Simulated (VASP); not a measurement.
Here is a VASP 6.6.1 calculation.

Contents of INCAR:

```
  PREC = Accurate
  ENCUT = 520
  EDIFF = 1E-7
  ISMEAR = 0
  SIGMA = 0.05
  LREAL = False
  LASPH = True
  NELM = 100
  ALGO = Normal
  ISIF = 2
  LWAVE = False
  LCHARG = False
  GGA = PS
  NBANDS = 17
```

Contents of KPOINTS:

```
Automatic mesh
0
Gamma
  10 10 8
```

The input POSCAR:

```
BiP
1.0
    3.9128559660      0.0000000000      0.0000000000
   -1.9564279830      3.3886326679      0.0000000000
    0.0000000000      0.0000000000      3.7703011501
Bi P
1 1
Direct
    0.0000000000      0.0000000000      0.0000000000
    0.6666666667      0.3333333333      0.5000000000
```

Potentials or basis: VASP PAW PBE potentials, release 64 (Bi_d, P).

Run with:

```sh
$ cat potpaw_PBE.64/Bi_d/POTCAR potpaw_PBE.64/P/POTCAR > POTCAR
$ mpirun -np 1 vasp_std > vasp.out
```

(1) Estimate the band gap on the k mesh.

(2) Predict the pressure.

## Answers

(1) zero (bands 10 and 11 overlap by 2.76 eV).

(2) -2.3 GPa.

Caveat: the PAW data sets were made with another functional, which shifts forces and pressure a little; spin-orbit coupling is left out, which moves the levels of the heavy elements.

Run time: the PBEsol single point behind this (2 atoms in its input) took 40 s of wall time on one MPI rank of Intel Xeon 8481C. The host was shared with other jobs.
